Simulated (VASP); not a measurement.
# Ni (Fm-3m) in VASP: single point with PBE

Aim: the single point of Ni with PBE.

Everything below comes from runs of VASP 6.6.1. Logs are shortened: lines on timing, memory, paths and dates and some standing lists are left out, and cuts for length are marked.

**1. The cell of the first run**

The structure is cubic, space group Fm-3m (No. 225). The conventional cell has a = 3.519 Å, b = 3.519 Å, c = 3.519 Å, α = 90.00°, β = 90.00°, γ = 90.00°. Ni (site symmetry m-3m) has 12 Ni at 2.49 Å within 3.3 Å.

**2. Single point, PBE, collinear spin, ferromagnetic start**

INCAR

```
  PREC = Accurate
  ENCUT = 600
  EDIFF = 1E-6
  ISMEAR = 0
  SIGMA = 0.1
  LREAL = F
  LASPH = T
  NELM = 200
  ALGO = Normal
  ISIF = 2
  LWAVE = F
  LCHARG = T
  ISPIN = 2
  MAGMOM = 0.81
  LORBIT = 11
  LMAXMIX = 4
  GGA = PE
  LELF = T
  LVHAR = T
  NBANDS = 15
  GGA_COMPAT = F
```

KPOINTS

```
Automatic mesh
0
Gamma
  10 10 10
```

POSCAR

```
Ni
1.0
    0.0000000000      1.7596178373      1.7596178373
    1.7596178373      0.0000000000      1.7596178373
    1.7596178373      1.7596178373      0.0000000000
Ni
1
Direct
    0.0000000000      0.0000000000      0.0000000000
```

Potentials or basis: VASP PAW PBE potentials, release 64 (Ni).

Started as:

```
$ cat potpaw_PBE.64/Ni/POTCAR > POTCAR
$ mpirun -np 1 vasp_std > vasp.out
```

OUTCAR:

```text
PREC = Accurate
   ENCUT = 600
   EDIFF = 1E-6
   ISMEAR = 0
   LREAL = F
   LASPH = T
   NELM = 200
   ISIF = 2
   ISPIN = 2
   LORBIT = 11
   GGA = PE

 ion  position               nearest neighbor table
   1  0.000  0.000  0.000-

  LATTYP: Found a face centered cubic cell.
 ALAT       =     3.5192356746

  Lattice vectors:

 A1 = (   0.0000000000,   1.7596178373,   1.7596178373)
 A2 = (   1.7596178373,   0.0000000000,   1.7596178373)
 A3 = (   1.7596178373,   1.7596178373,   0.0000000000)

Analysis of symmetry for initial positions (statically):
=====================================================================
 Subroutine PRICEL returns:
 Original cell was already a primitive cell.

 Routine SETGRP: Setting up the symmetry group for a
 face centered cubic supercell.

 Subroutine GETGRP returns: Found 48 space group operations
 (whereof 48 operations were pure point group operations)
 out of a pool of 48 trial point group operations.

The static configuration has the point symmetry O_h .

Analysis of symmetry for dynamics (positions and initial velocities):
=====================================================================
 Subroutine PRICEL returns:
 Original cell was already a primitive cell.

 Routine SETGRP: Setting up the symmetry group for a
 face centered cubic supercell.

 Subroutine GETGRP returns: Found 48 space group operations
 (whereof 48 operations were pure point group operations)
 out of a pool of 48 trial point group operations.

The dynamic configuration has the point symmetry O_h .

Analysis of structural, dynamic, and magnetic symmetry:
=====================================================================
 Subroutine PRICEL returns:
 Original cell was already a primitive cell.

 Routine SETGRP: Setting up the symmetry group for a
 face centered cubic supercell.

 Subroutine GETGRP returns: Found 48 space group operations
 (whereof 48 operations were pure point group operations)
 out of a pool of 48 trial point group operations.

The overall configuration has the point symmetry O_h .

 Subroutine INISYM returns: Found 48 space group operations
 (whereof 48 operations are pure point group operations),
 and found     1 'primitive' translations

----------------------------------------------------------------------------------------

                                     Primitive cell

  volume of cell :      10.8965

  direct lattice vectors                    reciprocal lattice vectors
     0.000000000  1.759617837  1.759617837    -0.284152609  0.284152609  0.284152609
     1.759617837  0.000000000  1.759617837     0.284152609 -0.284152609  0.284152609
     1.759617837  1.759617837  0.000000000     0.284152609  0.284152609 -0.284152609

[... 123 lines left out ...]
  ext. energy  EPLUGINS =         0.00000000
  ---------------------------------------------------
  free energy    TOTEN  =        -5.47666536 eV

  energy without entropy =       -5.46809497  energy(sigma->0) =       -5.47238016

 E-fermi :   9.3679     XC(G=0): -13.2486

 val. band max:        9.3666570784   @ k =  -0.4000   0.2000   0.0000
 cond. band min:       9.3801304195   @ k =   0.5000   0.3000   0.1000
 fundamental gap:      0.0134733411
 Fermi energy:         9.3679244789

 spin component 1

 k-point     1 :       0.0000    0.0000    0.0000
  band No.  band energies     occupation
      1       0.3459      1.00000
      2       6.8591      1.00000
      3       6.8591      1.00000
      4       6.8591      1.00000
      5       8.0435      1.00000
      6       8.0435      1.00000
      7      33.0610      0.00000
      8      36.9053      0.00000
      9      36.9053      0.00000
     10      36.9053      0.00000
     11      39.8251      0.00000
     12      39.8251      0.00000
     13      39.8251      0.00000
     14      42.8150      0.00000
[... 403 lines left out ...]
      4       8.1227      1.00000
      5       8.6765      1.00000
      6       9.3360      0.67398
      7      23.2806      0.00000
      8      24.3477      0.00000
      9      26.2206      0.00000
     10      30.5341      0.00000
     11      34.8976      0.00000
     12      49.6295      0.00000
     13      50.1789      0.00000
     14      54.4306      0.00000
     15      55.7282      0.00000

 [... further k-points ...]

 spin component 2

 k-point     1 :       0.0000    0.0000    0.0000
  band No.  band energies     occupation
      1       0.3283      1.00000
      2       7.7077      1.00000
      3       7.7077      1.00000
      4       7.7077      1.00000
      5       8.7038      1.00000
      6       8.7038      1.00000
      7      32.9068      0.00000
      8      36.9037      0.00000
      9      36.9037      0.00000
     10      36.9037      0.00000
     11      39.9590      0.00000
     12      39.9590      0.00000
     13      39.9590      0.00000
     14      42.7019      0.00000
[... 403 lines left out ...]
      4       8.9297      1.00000
      5       9.4743      0.06632
      6       9.9350      0.00000
      7      23.4056      0.00000
      8      24.4823      0.00000
      9      26.2947      0.00000
     10      30.6668      0.00000
     11      35.0438      0.00000
     12      49.6348      0.00000
     13      50.1541      0.00000
     14      54.9867      0.00000
     15      56.3704      0.00000

 [... further k-points ...]

------------------------ aborting loop because EDIFF is reached ----------------------------------------

  FORCE on cell =-STRESS in cart. coord.  units (eV):
  Direction    XX          YY          ZZ          XY          YZ          ZX
  --------------------------------------------------------------------------------------
  -------------------------------------------------------------------------------------
  Total        0.0174978      0.0174978      0.0174978     -0.0000000      0.0000000      0.0000000
  in kB        2.5728205      2.5728205      2.5728205     -0.0000000      0.0000000      0.0000000
  external PRESSURE =       2.5728205 kB  Pullay stress =       0.0000000 kB

 VOLUME and BASIS-vectors are now :
 -----------------------------------------------------------------------------
  energy-cutoff  :      600.00
  volume of cell :       10.90
      direct lattice vectors                 reciprocal lattice vectors
     0.000000000  1.759617837  1.759617837    -0.284152609  0.284152609  0.284152609
     1.759617837  0.000000000  1.759617837     0.284152609 -0.284152609  0.284152609
     1.759617837  1.759617837  0.000000000     0.284152609  0.284152609 -0.284152609

 POSITION                                       TOTAL-FORCE (eV/Angst)
 -----------------------------------------------------------------------------------
      0.00000      0.00000      0.00000         0.000000      0.000000      0.000000
 -----------------------------------------------------------------------------------
    total drift:                                0.000000      0.000000      0.000000

  FREE ENERGIE OF THE ION-ELECTRON SYSTEM (eV)
  ---------------------------------------------------
  free  energy   TOTEN  =        -5.4766653560 eV

  energy  without entropy=       -5.4680949657  energy(sigma->0) =       -5.47238016

 total charge

# of ion       s       p       d       tot
------------------------------------------
    1        0.499   0.499   8.307   9.306

 magnetization (x)

# of ion       s       p       d       tot
------------------------------------------
    1       -0.003  -0.022   0.752   0.726
```

OSZICAR:

```text
N       E                     dE             d eps       ncg     rms          rms(c)
DAV:   1     0.358992216595E+02    0.35899E+02   -0.46238E+03  3025   0.964E+02
DAV:   2    -0.490378838841E+01   -0.40803E+02   -0.38105E+02  3254   0.176E+02
DAV:   3    -0.649820734649E+01   -0.15944E+01   -0.15746E+01  3352   0.331E+01
DAV:   4    -0.650815467024E+01   -0.99473E-02   -0.99464E-02  3514   0.253E+00
DAV:   5    -0.650827314727E+01   -0.11848E-03   -0.11848E-03  3451   0.249E-01    0.990E+00
DAV:   6    -0.581190444817E+01    0.69637E+00   -0.13453E+01  4038   0.404E+01    0.587E+00
DAV:   7    -0.549375148055E+01    0.31815E+00   -0.22172E+00  3627   0.151E+01    0.202E+00
DAV:   8    -0.547976260653E+01    0.13989E-01   -0.22219E-02  3625   0.105E+00    0.994E-01
DAV:   9    -0.547703814084E+01    0.27245E-02   -0.26908E-03  4313   0.358E-01    0.265E-01
DAV:  10    -0.547670193390E+01    0.33621E-03   -0.38893E-04  4561   0.112E-01    0.699E-02
DAV:  11    -0.547666442686E+01    0.37507E-04   -0.10440E-04  4316   0.706E-02    0.349E-02
DAV:  12    -0.547666535596E+01   -0.92910E-06   -0.13459E-06  3145   0.101E-02
   1 F= -.54766654E+01 E0= -.54723802E+01  d E =-.857039E-02  mag=     0.7161
```

stdout:

```text
POSCAR found type information on POSCAR Ni
 POSCAR found :  1 types and       1 ions
 scaLAPACK will be used
 LDA part: xc-table for (Slater+PW92), standard interpolation
 POSCAR, INCAR and KPOINTS ok, starting setup
 FFT: planning ... GRIDC
 FFT: planning ... GRID_SOFT
 FFT: planning ... GRID
 WAVECAR not read
 entering main loop
```

It used 22 s of CPU time on 1 thread of Intel Xeon 8481C, on a shared host.

What came out:

| Item | Value |
| --- | --- |
| Free energy | -5.4767 eV |
| Pressure | 0.3 GPa |
| Net moment | 0.72 μB per cell |
| Site moments | Ni +0.73 μB |
| Valence electrons inside the program's atomic spheres | Ni 9.31 |
